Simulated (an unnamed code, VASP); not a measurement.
**C: VASP beside the unnamed code**

```
C
1.0
     2.48344    0.00000    0.00000
    -1.24172    2.15072    0.00000
     0.00000    0.00000    4.09452
C
4
Direct
  0.33333 0.66667 0.99976
  0.66667 0.33333 0.49976
  0.33333 0.66667 0.37424
  0.66667 0.33333 0.87424
```

Alike in both runs: task single point; functional LDA; k mesh 9 × 9 × 6; no spin polarisation.

|  | VASP | unnamed code |
| --- | --- | --- |
| version | VASP 6.6.1 | unnamed code |
| potentials or method | VASP PAW LDA potentials, release 64 (C_h), cutoff 910 eV | scalar-relativistic, plane waves, PAW |
| occupations | gaussian, width 0.01 eV | fixed |
| valence electrons in the cell | 16 | 16 |

```tsv
	VASP	unnamed code	unnamed code less VASP
gap on the k mesh at the Fermi level (eV)	3.00	3.02	+0.020
least direct gap on the mesh (eV)	4.86	4.86	+0.004
```

LDA's correlation is that of Perdew and Zunger in VASP and of Perdew and Wang (1992) in the unnamed code.

Noted on VASP's run: the cutoff is short for stress, so the pressure is rough.

Time and hardware:

|  | VASP | unnamed code |
| --- | --- | --- |
| wall time | not given | 0.52 s |
| run on | 1 core | 4 threads |
| processor | AMD EPYC 7R43 (Zen 3) | Arm Neoverse V1 |
| launch command | `mpirun -np 1 vasp_std > vasp.out` | `dft run input.yaml --threads 4 --pin off --max-ram 10240MiB --backend cpu --events-out ev --progress --plain --runs-dir out` |

Each time is that of a single run on a shared host, so it is rough. A run may also have computed things that aren't shown. The unnamed code was a development build. These times show the scale of the cost.
